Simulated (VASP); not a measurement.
# GaAs (pbe) (Imm2) in VASP: relaxation of the atoms with PBE

Aim: the relaxation of the atoms of GaAs (pbe) with PBE.

Everything below comes from runs of VASP 6.6.1. Logs are shortened: lines on timing, memory, paths and dates and some standing lists are left out, and cuts for length are marked.

### Step 1. The cell of the first run

Symmetry: Imm2, No. 44, orthorhombic system. The conventional cell has a = 4.044 Å, b = 4.103 Å, c = 5.803 Å, α = 90.00°, β = 90.00°, γ = 90.00°. Ga (site symmetry mm2) has 4 As at 2.49 to 2.51 Å within 3.3 Å. Within 3.3 Å of As (site symmetry mm2) lie 4 Ga at 2.49 to 2.51 Å.

### Step 2. Relaxation of the atoms, PBE (strained cell)

Input file INCAR:

```
PREC = Accurate ; ENCUT = 450
EDIFF = 1E-7 ; ISMEAR = 0
SIGMA = 0.02 ; LREAL = F
LASPH = T ; NELM = 120
ALGO = Normal ; ISIF = 2
LWAVE = F ; LCHARG = F
GGA = PE ; IBRION = 2
NSW = 60 ; EDIFFG = -0.002
GGA_COMPAT = F ; NELMIN = 4
```

Input file KPOINTS:

```
regular mesh
0
Gamma
  10 10 10
```

Input file POSCAR:

```
GaAs
1.0
   -0.0210997795      2.8804100356      2.9015098151
    2.8804100356     -0.0210997795      2.9015098151
    2.8593102561      2.8593102561      0.0000000000
Ga As
1 1
Direct
   -0.0009345752     -0.0009345752      0.0009345752
    0.2509345752      0.2509345752      0.2490654248
```

Potentials or basis: VASP PAW PBE potentials, release 64 (Ga_d, As).

Run with:

```sh
> cat potpaw_PBE.64/Ga_d/POTCAR potpaw_PBE.64/As/POTCAR > POTCAR
> mpirun -np 1 vasp_std > vasp.out
```

OUTCAR:

```text
PREC = Accurate
   ENCUT = 450
   EDIFF = 1E-7
   ISMEAR = 0
   LREAL = F
   LASPH = T
   NELM = 120
   ISIF = 2
   GGA = PE
   IBRION = 2
   NSW = 60
   EDIFFG = -0.002
   NELMIN = 4

 ion  position               nearest neighbor table
   1  0.999  0.999  0.001-   2 2.49   2 2.49   2 2.51   2 2.51
   2  0.251  0.251  0.249-   1 2.49   1 2.49   1 2.51   1 2.51

  LATTYP: Found a body centered orthorhombic cell.
 ALAT       =     4.0436753432
 B/A-ratio  =     1.0147586499
 C/A-ratio  =     1.4350854452

  Lattice vectors:

 A1 = (   0.0210997795,  -2.8804100356,  -2.9015098151)
 A2 = (  -0.0210997795,   2.8804100356,  -2.9015098151)
 A3 = (   2.8804100356,  -0.0210997795,   2.9015098151)

Analysis of symmetry for initial positions (statically):
=====================================================================
 Subroutine PRICEL returns:
 Original cell was already a primitive cell.

 Routine SETGRP: Setting up the symmetry group for a
 body centered orthorhombic supercell.

 Subroutine GETGRP returns: Found  4 space group operations
 (whereof  4 operations were pure point group operations)
 out of a pool of  8 trial point group operations.

The static configuration has the point symmetry C_2v.

Analysis of symmetry for dynamics (positions and initial velocities):
=====================================================================
 Subroutine PRICEL returns:
 Original cell was already a primitive cell.

 Routine SETGRP: Setting up the symmetry group for a
 body centered orthorhombic supercell.

 Subroutine GETGRP returns: Found  4 space group operations
 (whereof  4 operations were pure point group operations)
 out of a pool of  8 trial point group operations.

The dynamic configuration has the point symmetry C_2v.

 Subroutine INISYM returns: Found  4 space group operations
 (whereof  4 operations are pure point group operations),
 and found     1 'primitive' translations

----------------------------------------------------------------------------------------

                                     Primitive cell

  volume of cell :      48.1437

  direct lattice vectors                    reciprocal lattice vectors
    -0.021099779  2.880410036  2.901509815    -0.172324077  0.172324077  0.172324077
     2.880410036 -0.021099779  2.901509815     0.172324077 -0.172324077  0.172324077
     2.859310256  2.859310256  0.000000000     0.174867347  0.174867347 -0.172324077

  length of vectors
     4.088516403  4.088516403  4.043675343     0.298474056  0.298474056  0.301417926

  position of ions in fractional coordinates (direct lattice)
     0.999065425  0.999065425  0.000934575
     0.250934575  0.250934575  0.249065425

  ion indices of the primitive-cell ions
   primitive index   ion index
                 1           1
                 2           2

----------------------------------------------------------------------------------------

 KPOINTS: regular mesh

Automatic generation of k-mesh.
 Grid dimensions read from file:
 generate k-points for:   10   10   10

 Generating k-lattice:

  Cartesian coordinates                     Fractional coordinates (reciprocal lattice)
    -0.017232408  0.017232408  0.017232408     0.100000000  0.000000000  0.000000000
     0.017232408 -0.017232408  0.017232408     0.000000000  0.100000000  0.000000000
     0.017486735  0.017486735 -0.017232408     0.000000000  0.000000000  0.100000000

  Length of vectors
     0.029847406  0.029847406  0.030141793

  Shift w.r.t. Gamma in fractional coordinates (k-lattice)
     0.000000000  0.000000000  0.000000000

 Subroutine IBZKPT returns following result:
 ===========================================

 Found    171 irreducible k-points:

 Following reciprocal coordinates:
            Coordinates               Weight
  0.000000  0.000000  0.000000      1.000000
  0.100000 -0.000000  0.000000      4.000000
  0.200000 -0.000000  0.000000      4.000000
  0.300000  0.000000  0.000000      4.000000
  0.400000  0.000000  0.000000      4.000000
  0.500000  0.000000  0.000000      2.000000
[... 16 lines left out ...]
  0.300000  0.300000  0.000000      2.000000
  0.400000  0.300000  0.000000      4.000000
 [... further k-points ...]
   k-points           NKPTS =    171   k-points in BZ     NKDIM =    171   number of bands    NBANDS=     13
   number of dos      NEDOS =    301   number of ions     NIONS =      2
   total plane-waves  NPLWV =  21952
   dimension x,y,z NGX =    28 NGY =   28 NGZ =   28
   dimension x,y,z NGXF=    56 NGYF=   56 NGZF=   56
   ions per type =               1   1
   NGX,Y,Z   is equivalent  to a cutoff of  11.39, 11.39, 11.51 a.u.
   NGXF,Y,Z  is equivalent  to a cutoff of  22.77, 22.77, 23.02 a.u.
 SYSTEM =  unknown system
   PREC   = accura    normal or accurate (medium, high low for compatibility)
   ISTART =      0    job   : 0-new  1-cont  2-samecut
   ICHARG =      2    charge: 1-file 2-atom 10-const
   ISPIN  =      1    spin polarized calculation?
   LNONCOLLINEAR =      F non collinear calculations
   LSORBIT =      F    spin-orbit coupling
   LASPH  =      T    aspherical Exc in radial PAW
   ENCUT  =  450.0 eV  33.07 Ry    5.75 a.u.   7.07  7.07  6.99*2*pi/ulx,y,z
   NELM   =    120;   NELMIN=  4; NELMDL= -5     # of ELM steps
   EDIFF  = 0.1E-06   stopping-criterion for ELM
   LREAL  =      F    real-space projection
   EDIFFG = -.2E-02   stopping-criterion for IOM
   NSW    =     60    number of steps for IOM
   IBRION =      2    ionic relax: 0-MD 1-quasi-New 2-CG
   NFREE  =      1    steps in history (QN), initial steepest desc. (CG)
   ISIF   =      2    stress and relaxation
   ISYM   =      2    0-nonsym 1-usesym 2-fastsym
   POTIM  = 0.5000    time-step for ionic-motion
   TEBEG  =    0.0;   TEEND  =   0.0 temperature during run
   PSTRESS=    0.0 pullay stress
   NELECT =      18.0000    total number of electrons
   NUPDOWN=      -1.0000    fix difference up-down
   EMIN   =  10.00;   EMAX   =-10.00  energy-range for DOS
   EFERMI =   0.00;   METHOD = LEGACY
   ISMEAR =     0;   SIGMA  =   0.02  broadening in eV -4-tet -1-fermi 0-gaus
   EFERMI_NEDOS =   21; number of points for ismear=-14 and -15
   IALGO  =     38    algorithm
   IMIX   =      4    mixing-type and parameters
     AMIX     =   0.40;   BMIX     =  1.00
     AMIX_MAG =   1.60;   BMIX_MAG =  1.00
  volume/ion in A,a.u.               =      24.07       162.44
  Fermi-wavevector in a.u.,A,eV,Ry     =   1.179377  2.228699 18.924743  1.390929
  Thomas-Fermi vector in A             =   2.315689
   LORBIT       =      0    0 simple, 1 ext, 2 COOP (PROOUT), +10 PAW based schemes
   GGA     = PE    functional components
   LHFCALC =     F    Hartree Fock is set to
   AEXX    =    0.0000 exact exchange contribution
   IVDW    =     0    specifies the selected vdW correction
   LEPSILON=     F    determine dielectric tensor
   LRPA    =     F    only Hartree local field effects (RPA)
 conjugate gradient relaxation of ions
 non-spin polarized calculation
 Gauss-broadening in eV      SIGMA  =   0.02
  energy-cutoff  :      450.00
  volume of cell :       48.14
 maximum number of plane-waves:      1054
   NGX = 15   NGY = 15   NGZ = 13

 number of electron      18.0000017 magnetization

 Free energy of the ion-electron system (eV)
  ---------------------------------------------------
  ext. energy  EPLUGINS =         0.00000000
  ---------------------------------------------------
  free energy    TOTEN  =        -8.27136331 eV

  energy without entropy =       -8.27134100  energy(sigma->0) =       -8.27135215

 E-fermi :   3.4170     XC(G=0):  -9.3052

 val. band max:        3.4149038984   @ k =   0.0000   0.0000   0.0000
 cond. band min:       3.4191667368   @ k =   0.0000   0.0000   0.0000
 fundamental gap:      0.0042628385
 Fermi energy:         3.4170353184

 k-point     1 :       0.0000    0.0000    0.0000
  band No.  band energies     occupation
      1     -11.3507      2.00000
      2     -11.3490      2.00000
      3     -11.3487      2.00000
      4     -11.2853      2.00000
      5     -11.2841      2.00000
      6      -8.9331      2.00000
      7       3.3141      2.00000
      8       3.3184      2.00000
      9       3.4149      1.11980
     10       3.4192      0.88020
     11       6.9852      0.00000
     12       7.0838      0.00000
     13       7.1345      0.00000

 k-point     2 :       0.1000   -0.0000    0.0000
  band No.  band energies     occupation
      1     -11.3557      2.00000
      2     -11.3480      2.00000
      3     -11.3472      2.00000
      4     -11.2854      2.00000
      5     -11.2841      2.00000
      6      -8.8278      2.00000
      7       1.7342      2.00000
      8       3.1829      2.00000
      9       3.2790      2.00000
     10       4.5326      0.00000
     11       7.2137      0.00000
     12       7.2713      0.00000
     13       7.3463      0.00000

 k-point     3 :       0.2000   -0.0000    0.0000
  band No.  band energies     occupation
      1     -11.3714      2.00000
      2     -11.3436      2.00000
      3     -11.3427      2.00000
      4     -11.2853      2.00000
      5     -11.2841      2.00000
      6      -8.5256      2.00000
      7       0.0754      2.00000
      8       2.8753      2.00000
      9       2.9719      2.00000
     10       4.7470      0.00000
     11       7.6934      0.00000
     12       7.7722      0.00000
     13       8.2433      0.00000

 k-point     4 :       0.3000    0.0000    0.0000
  band No.  band energies     occupation
      1     -11.3895      2.00000
      2     -11.3387      2.00000
      3     -11.3380      2.00000
      4     -11.2845      2.00000
      5     -11.2834      2.00000
      6      -8.0766      2.00000
      7      -1.4096      2.00000
      8       2.5707      2.00000
      9       2.6674      2.00000
     10       4.5247      0.00000
     11       7.9573      0.00000
     12       8.0368      0.00000
     13       9.7631      0.00000

 k-point     5 :       0.4000    0.0000    0.0000
  band No.  band energies     occupation
      1     -11.4033      2.00000
      2     -11.3354      2.00000
      3     -11.3348      2.00000
      4     -11.2830      2.00000
      5     -11.2821      2.00000
      6      -7.6077      2.00000
      7      -2.5222      2.00000
      8       2.3631      2.00000
      9       2.4595      2.00000
     10       4.3205      0.00000
     11       7.9796      0.00000
     12       8.0631      0.00000
     13      10.9352      0.00000
[... 257 lines left out ...]
 k-point    22 :      -0.2000    0.2000    0.0000
  band No.  band energies     occupation
      1     -11.3949      2.00000
      2     -11.3354      2.00000
      3     -11.3346      2.00000
      4     -11.2874      2.00000
      5     -11.2827      2.00000
      6      -7.9223      2.00000
      7      -1.3435      2.00000
      8       0.8846      2.00000
      9       2.7148      2.00000
     10       5.9653      0.00000
     11       8.1576      0.00000
     12       8.2679      0.00000
     13       8.8730      0.00000

 k-point    23 :       0.3000    0.3000    0.0000
  band No.  band energies     occupation
      1     -11.4119      2.00000
      2     -11.3245      2.00000
      3     -11.3231      2.00000
      4     -11.2956      2.00000
      5     -11.2788      2.00000
      6      -7.7660      2.00000
      7      -1.4464      2.00000
      8       1.4448      2.00000
      9       1.5930      2.00000
     10       5.1520      0.00000
     11       6.2157      0.00000
     12      10.5129      0.00000
     13      10.5406      0.00000

 k-point    24 :       0.4000    0.3000    0.0000
  band No.  band energies     occupation
      1     -11.4216      2.00000
      2     -11.3199      2.00000
      3     -11.3195      2.00000
      4     -11.2971      2.00000
      5     -11.2779      2.00000
      6      -7.3786      2.00000
      7      -2.1761      2.00000
      8       0.9458      2.00000
      9       1.3950      2.00000
     10       5.3296      0.00000
     11       6.1293      0.00000
     12      10.3643      0.00000
     13      11.0109      0.00000

 [... further k-points ...]
[... 5 lines left out ...]
  --------------------------------------------------------------------------------------
  -------------------------------------------------------------------------------------
  Total       -0.1956325     -0.1956325     -0.3234918      0.2160957      0.0000000      0.0000000
  in kB       -6.5104673     -6.5104673    -10.7655080      7.1914630      0.0000000      0.0000000
  external PRESSURE =      -7.9288142 kB  Pullay stress =       0.0000000 kB

 VOLUME and BASIS-vectors are now :
 -----------------------------------------------------------------------------
  energy-cutoff  :      450.00
  volume of cell :       48.14
      direct lattice vectors                 reciprocal lattice vectors
    -0.021099779  2.880410036  2.901509815    -0.172324077  0.172324077  0.172324077
     2.880410036 -0.021099779  2.901509815     0.172324077 -0.172324077  0.172324077
     2.859310256  2.859310256  0.000000000     0.174867347  0.174867347 -0.172324077

 POSITION                                       TOTAL-FORCE (eV/Angst)
 -----------------------------------------------------------------------------------
      2.85931      2.85931      5.79760         0.000000      0.000000      0.001992
      1.42966      1.42966      1.45618        -0.000000     -0.000000     -0.001992
 -----------------------------------------------------------------------------------
    total drift:                                0.000001      0.000001      0.000128

  FREE ENERGIE OF THE ION-ELECTRON SYSTEM (eV)
  ---------------------------------------------------
  free  energy   TOTEN  =        -8.2713633102 eV

  energy  without entropy=       -8.2713409974  energy(sigma->0) =       -8.27135215

 reached required accuracy - stopping structural energy minimisation
```

Run time: 56 s. Hardware: 1 thread of Intel Xeon 6975P-C, shared host; peak memory 0.23 GiB.

Results:

| Quantity | Value |
| --- | --- |
| Free energy | -8.2714 eV |
| Pressure after relaxing | -0.8 GPa |

Stress tensor (GPa, compression positive):
```
-0.65  0.72  0.00
 0.72 -0.65  0.00
 0.00  0.00 -1.08
```

Final structure:
```
Ga As
1.0
    -0.02110    2.88041    2.90151
     2.88041   -0.02110    2.90151
     2.85931    2.85931    0.00000
Ga As
1 1
Cartesian
  2.8593 2.8593 5.7976
  1.4297 1.4297 1.4562
```

Caveat: the cell differs from its parent crystal (strained cell); the relaxation stopped at its first step, so nothing moved.
